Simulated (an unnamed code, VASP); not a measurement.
One calculation of Mo, two programs

Contents of INCAR:

```
SYSTEM = Mo
ALGO = Normal ; EDIFF = 1E-6
ENCUT = 520 ; GGA = RE
ISIF = 2 ; ISMEAR = -1
LASPH = .TRUE. ; LCHARG = .FALSE.
LREAL = .FALSE. ; LWAVE = .FALSE.
NBANDS = 28 ; NELM = 100
PREC = Accurate ; SIGMA = 0.1
```

File KPOINTS:

```
k-points
0
G
  9 9 14
  0 0 0
```

POSCAR

```
Mo
1.0
    4.6208388780      0.0000000000      0.0000000000
   -2.3104194390      4.0017638551      0.0000000000
    0.0000000000      0.0000000000      2.5368987675
Mo
3
Direct
    0.0000000000      1.0000000000      0.0000000000
    0.3333333333      0.6666666667      0.5000000000
    0.6666666667      0.3333333333      0.5000000000
```

Input for the unnamed code:

```yaml
crystal:
  lattice:
    - [4.620838878, 0.0, 0.0]
    - [-2.310419439, 4.0017638551, 0.0]
    - [0.0, 0.0, 2.5368987675]
  atoms:
    - { symbol: Mo, position: [0.0, 1.0, 0.0] }
    - { symbol: Mo, position: [0.3333333333, 0.6666666667, 0.5] }
    - { symbol: Mo, position: [0.6666666667, 0.3333333333, 0.5] }
hamiltonian:
  xc: revpbe
  pseudopotentials:
    kind: paw
    paw:
      Mo: "pseudopotentials/Mo.paw"
basis:
  ecutwfc: 420
  fft_grid_basis: typed
kpoints:
  mp_grid: { grid: [9, 9, 14], shift: [0, 0, 0] }
magnetization:
  spin_polarized: false
scf:
  occupations: { method: fermi_dirac, width: 0.1 }
  lower_state_search: "off"
output:
  stress: true
```

Alike in both runs: task single point; functional revPBE; k mesh 9 × 9 × 14; occupations fermi-dirac, width 0.1 eV; no spin polarisation.

```csv
,VASP,unnamed code
version,VASP 6.6.1,unnamed code
potentials or method,"VASP PAW PBE potentials, release 64 (Mo_sv)","plane waves (420 eV) with PAW, scalar-relativistic"
plane-wave cutoff (eV),520,420
valence electrons in the cell,42,42
```

|  | VASP | unnamed code | unnamed code less VASP |
| --- | --- | --- | --- |
| pressure (GPa) | 10.9 | 10.3 | -0.56 |
| traceless stress, the component that is largest in VASP (GPa) | 0.09 | -0.05 | -0.145 |

VASP's potentials were made for PBE, not for revPBE.
